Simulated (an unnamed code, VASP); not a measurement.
**One calculation of Y, two programs**

```
Y
1.0
     0.00000    2.69957    2.10567
     2.69957    0.00000    2.10567
     2.69957    2.69957    0.00000
Y
1
Direct
  0.00000 0.00000 0.00000
```

Alike in both runs: task single point; functional r2SCAN; k mesh 18 × 18 × 18; occupations gaussian, width 0.15 eV; no spin polarisation.

|  | VASP | unnamed code |
| --- | --- | --- |
| version | VASP 6.6.1 | unnamed code |
| potentials or method | VASP PAW PBE potentials, release 64 (Y_sv) | scalar-relativistic, plane waves, PAW |
| plane-wave cutoff (eV) | 520 | 500 |
| valence electrons in the cell | 11 | 11 |

The unnamed code gave:

```
gap on the k mesh at the Fermi level (eV)                     : none
pressure (GPa)                                                : 3.7
traceless stress, the component that is largest in VASP (GPa) : 1.28
```

**Question.** Which values does VASP return?

**Answer.** gap on the k mesh at the Fermi level (eV): none; pressure (GPa): 3.8; traceless stress, the component that is largest in VASP (GPa): 1.21.

VASP's potentials were made for PBE, not for r2SCAN. A gap of «none» marks a metal or a gap that the smearing closes. The functional is the same, so the differences come from potentials, cutoffs and numerics.

Cost of the runs:

|  | VASP | unnamed code |
| --- | --- | --- |
| wall time | not given | 24 s |
| run on | 1 core | 1 thread |
| processor | Intel Xeon Platinum 8259CL (Skylake/Cascade Lake) | Arm Neoverse V1 |
| launch command | `mpirun -np 1 vasp_std > vasp.out` | `dft run input.yaml --threads 1 --pin off --max-ram 2560MiB --backend cpu --events-out ev --progress --plain --runs-dir out` |

Each run was timed once on a host shared with other jobs, which can slow it. A run may also have computed things that aren't shown. The unnamed code was a development build. These times show the scale of the cost.
